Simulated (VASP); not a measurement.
# I (Im-3m) in VASP: single point with PBE

Aim: the single point of I with PBE.

Program: VASP 6.6.1. These are calculated values, not measurements. Logs are shortened: lines on timing, memory, paths and dates and some standing lists are left out, and cuts for length are marked.

### 1 The cell of the first run

Symmetry: Im-3m, No. 229, cubic system. Conventional cell: a = 3.495 Å, b = 3.495 Å, c = 3.495 Å, α = 90.00°, β = 90.00°, γ = 90.00°. Within 4.0 Å of I (site symmetry m-3m) lie 14 I at 3.03 to 3.49 Å.

### 2 Single point, PBE

INCAR

```
  ALGO = Normal
  EDIFF = 1E-6
  ENCUT = 500
  GGA = PE
  GGA_COMPAT = F
  ISIF = 2
  ISMEAR = -1
  LASPH = T
  LCHARG = F
  LREAL = F
  LWAVE = F
  NBANDS = 10
  NELM = 120
  PREC = Accurate
  SIGMA = 0.1
```

KPOINTS

```
k-points
0
Gamma
  16 16 16
```

POSCAR

```
I
1.0
   -1.7472978115      1.7472978115      1.7472978115
    1.7472978115     -1.7472978115      1.7472978115
    1.7472978115      1.7472978115     -1.7472978115
I
1
Direct
    0.0000000000      0.0000000000      0.0000000000
```

Potentials or basis: VASP PAW PBE potentials, release 64 (I).

Run with:

```console
cat potpaw_PBE.64/I/POTCAR > POTCAR
mpirun -np 1 vasp_std > vasp.out
```

OUTCAR:

```text
EDIFF = 1E-6
   ENCUT = 500
   GGA = PE
   ISIF = 2
   ISMEAR = -1
   LASPH = T
   LREAL = F
   NELM = 120
   PREC = Accurate

 ion  position               nearest neighbor table
   1  0.000  0.000  0.000-

  LATTYP: Found a body centered cubic cell.
 ALAT       =     3.4945956230

  Lattice vectors:

 A1 = (  -1.7472978115,   1.7472978115,   1.7472978115)
 A2 = (   1.7472978115,  -1.7472978115,   1.7472978115)
 A3 = (   1.7472978115,   1.7472978115,  -1.7472978115)

Analysis of symmetry for initial positions (statically):
=====================================================================
 Subroutine PRICEL returns:
 Original cell was already a primitive cell.

 Routine SETGRP: Setting up the symmetry group for a
 body centered cubic supercell.

 Subroutine GETGRP returns: Found 48 space group operations
 (whereof 48 operations were pure point group operations)
 out of a pool of 48 trial point group operations.

The static configuration has the point symmetry O_h .

Analysis of symmetry for dynamics (positions and initial velocities):
=====================================================================
 Subroutine PRICEL returns:
 Original cell was already a primitive cell.

 Routine SETGRP: Setting up the symmetry group for a
 body centered cubic supercell.

 Subroutine GETGRP returns: Found 48 space group operations
 (whereof 48 operations were pure point group operations)
 out of a pool of 48 trial point group operations.

The dynamic configuration has the point symmetry O_h .

 Subroutine INISYM returns: Found 48 space group operations
 (whereof 48 operations are pure point group operations),
 and found     1 'primitive' translations

----------------------------------------------------------------------------------------

                                     Primitive cell

  volume of cell :      21.3383

  direct lattice vectors                    reciprocal lattice vectors
    -1.747297811  1.747297811  1.747297811     0.000000000  0.286156142  0.286156142
     1.747297811 -1.747297811  1.747297811     0.286156142  0.000000000  0.286156142
     1.747297811  1.747297811 -1.747297811     0.286156142  0.286156142  0.000000000

  length of vectors
     3.026408585  3.026408585  3.026408585     0.404685896  0.404685896  0.404685896

  position of ions in fractional coordinates (direct lattice)
     0.000000000  0.000000000  0.000000000

  ion indices of the primitive-cell ions
[... 78 lines left out ...]
   IBRION =     -1    ionic relax: 0-MD 1-quasi-New 2-CG
   NFREE  =      0    steps in history (QN), initial steepest desc. (CG)
   ISIF   =      2    stress and relaxation
   ISYM   =      2    0-nonsym 1-usesym 2-fastsym
   POTIM  = 0.5000    time-step for ionic-motion
   TEBEG  =    0.0;   TEEND  =   0.0 temperature during run
   PSTRESS=    0.0 pullay stress
   NELECT =       7.0000    total number of electrons
   NUPDOWN=      -1.0000    fix difference up-down
   EMIN   =  10.00;   EMAX   =-10.00  energy-range for DOS
   EFERMI =   0.00;   METHOD = LEGACY
   ISMEAR =    -1;   SIGMA  =   0.10  broadening in eV -4-tet -1-fermi 0-gaus
   EFERMI_NEDOS =   21; number of points for ismear=-14 and -15
   IALGO  =     38    algorithm
   IMIX   =      4    mixing-type and parameters
     AMIX     =   0.40;   BMIX     =  1.00
     AMIX_MAG =   1.60;   BMIX_MAG =  1.00
  volume/ion in A,a.u.               =      21.34       144.00
  Fermi-wavevector in a.u.,A,eV,Ry     =   1.129069  2.133632 17.344671  1.274797
  Thomas-Fermi vector in A             =   2.265761
   LORBIT       =      0    0 simple, 1 ext, 2 COOP (PROOUT), +10 PAW based schemes
   GGA     = PE    functional components
   LHFCALC =     F    Hartree Fock is set to
   AEXX    =    0.0000 exact exchange contribution
   IVDW    =     0    specifies the selected vdW correction
   LEPSILON=     F    determine dielectric tensor
   LRPA    =     F    only Hartree local field effects (RPA)
 non-spin polarized calculation
  energy-cutoff  :      500.00
  volume of cell :       21.34
 maximum number of plane-waves:       559
 NGX is ok and might be reduce to    24

 number of electron       6.9999999 magnetization

 Free energy of the ion-electron system (eV)
  ---------------------------------------------------
  ext. energy  EPLUGINS =         0.00000000
  ---------------------------------------------------
  free energy    TOTEN  =         0.19222045 eV

  energy without entropy =        0.21919371  energy(sigma->0) =        0.20570708

 E-fermi :  12.6618     XC(G=0): -11.4765

 val. band max:       12.6275085374   @ k =   0.2500   0.0000   0.0000
 cond. band min:      12.6769452304   @ k =   0.4375   0.1250  -0.0000
 fundamental gap:      0.0494366930
 Fermi energy:        12.6617600809

 k-point     1 :       0.0000    0.0000    0.0000
  band No.  band energies     occupation
      1      -5.5397      2.00000
      2      15.0405      0.00000
      3      15.0405      0.00000
      4      15.0405      0.00000
      5      22.4052      0.00000
      6      22.4052      0.00000
      7      22.4052      0.00000
      8      24.2539      0.00000
      9      24.2539      0.00000
     10      24.2716      0.00000
[... 287 lines left out ...]
 k-point    24 :       0.2500    0.1875   -0.0000
  band No.  band energies     occupation
      1      -2.4218      2.00000
      2       6.2823      2.00000
      3       9.2273      2.00000
      4      12.7644      0.52757
      5      19.3688      0.00000
      6      21.0767      0.00000
      7      24.0713      0.00000
      8      26.3838      0.00000
      9      28.2246      0.00000
     10      29.6610      0.00000

 [... further k-points ...]

------------------------ aborting loop because EDIFF is reached ----------------------------------------

  FORCE on cell =-STRESS in cart. coord.  units (eV):
  Direction    XX          YY          ZZ          XY          YZ          ZX
  --------------------------------------------------------------------------------------
  -------------------------------------------------------------------------------------
  Total        6.2337123      6.2337123      6.2337123      0.0000000      0.0000000     -0.0000000
  in kB      468.0546338    468.0546338    468.0546338      0.0000000      0.0000000     -0.0000000
  external PRESSURE =     468.0546338 kB  Pullay stress =       0.0000000 kB

 VOLUME and BASIS-vectors are now :
 -----------------------------------------------------------------------------
  energy-cutoff  :      500.00
  volume of cell :       21.34
      direct lattice vectors                 reciprocal lattice vectors
    -1.747297811  1.747297811  1.747297811     0.000000000  0.286156142  0.286156142
     1.747297811 -1.747297811  1.747297811     0.286156142  0.000000000  0.286156142
     1.747297811  1.747297811 -1.747297811     0.286156142  0.286156142  0.000000000

 POSITION                                       TOTAL-FORCE (eV/Angst)
 -----------------------------------------------------------------------------------
      0.00000      0.00000      0.00000         0.000000      0.000000     -0.000000
 -----------------------------------------------------------------------------------
    total drift:                                0.000000      0.000000     -0.000000

  FREE ENERGIE OF THE ION-ELECTRON SYSTEM (eV)
  ---------------------------------------------------
  free  energy   TOTEN  =         0.1922204532 eV

  energy  without entropy=        0.2191937111  energy(sigma->0) =        0.20570708
```

OSZICAR:

```text
N       E                     dE             d eps       ncg     rms          rms(c)
DAV:   1     0.190046597233E+02    0.19005E+02   -0.27562E+03  2908   0.512E+02
DAV:   2     0.719666842783E+00   -0.18285E+02   -0.17654E+02  3926   0.885E+01
DAV:   3     0.192972193084E+00   -0.52669E+00   -0.52155E+00  3784   0.140E+01
DAV:   4     0.190285213561E+00   -0.26870E-02   -0.26865E-02  3738   0.119E+00
DAV:   5     0.190268781281E+00   -0.16432E-04   -0.16432E-04  3594   0.816E-02    0.128E+01
DAV:   6     0.191928026652E+00    0.16592E-02   -0.13671E-03  3542   0.193E-01    0.766E+00
DAV:   7     0.192205589389E+00    0.27756E-03   -0.23338E-03  3532   0.265E-01    0.137E-01
DAV:   8     0.192222821776E+00    0.17232E-04   -0.85537E-05  3310   0.539E-02    0.373E-02
DAV:   9     0.192220865900E+00   -0.19559E-05   -0.67458E-06  3748   0.151E-02    0.131E-02
DAV:  10     0.192220453219E+00   -0.41268E-06   -0.57807E-07  2204   0.414E-03
   1 F= 0.19222045E+00 E0= 0.20570708E+00  d E =-.269733E-01
```

Wall time 13 s (1 thread of Intel Xeon 8481C, shared host); peak memory 0.15 GiB.

Results:

- Free energy: 0.1922 eV
- Pressure: 46.8 GPa
- Band gap on the k mesh: zero (an odd number of electrons rules out a gap without spin polarisation)

Caveat: the cell stands under pressure; spin-orbit coupling is left out, which moves the levels of the heavy elements; an odd number of electrons without spin polarisation forces a metal; a magnetic or distorted state may lie lower.

The gap in the log of VASP goes by the Fermi energy; the results here count the filled bands.